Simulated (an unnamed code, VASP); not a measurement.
In in VASP and in the unnamed code

```
In
1.0
     0.00000    3.23184    3.23184
     3.23184    0.00000    3.23184
     3.23184    3.23184    0.00000
In
2
Cartesian
  0.8080 0.8080 0.8080
  5.6557 5.6557 5.6557
```

Alike in both runs: task single point; functional LDA; k mesh 9 × 9 × 9; occupations fermi-dirac, width 0.1 eV; non-collinear spin, spin-orbit coupling.

|  | VASP | unnamed code |
| --- | --- | --- |
| version | VASP 6.6.1 | unnamed code |
| potentials or method | VASP PAW LDA potentials, release 64 (In_d), cutoff 520 eV | plane waves (420 eV) with PAW, fully relativistic with spin-orbit coupling |
| valence electrons in the cell | 26 | 26 |

|  | VASP | unnamed code | unnamed code less VASP |
| --- | --- | --- | --- |
| net moment per atom (μB) | 0.00 | 0.00 | 0.000 |

LDA's correlation is that of Perdew and Zunger in VASP and of Perdew and Wang (1992) in the unnamed code.
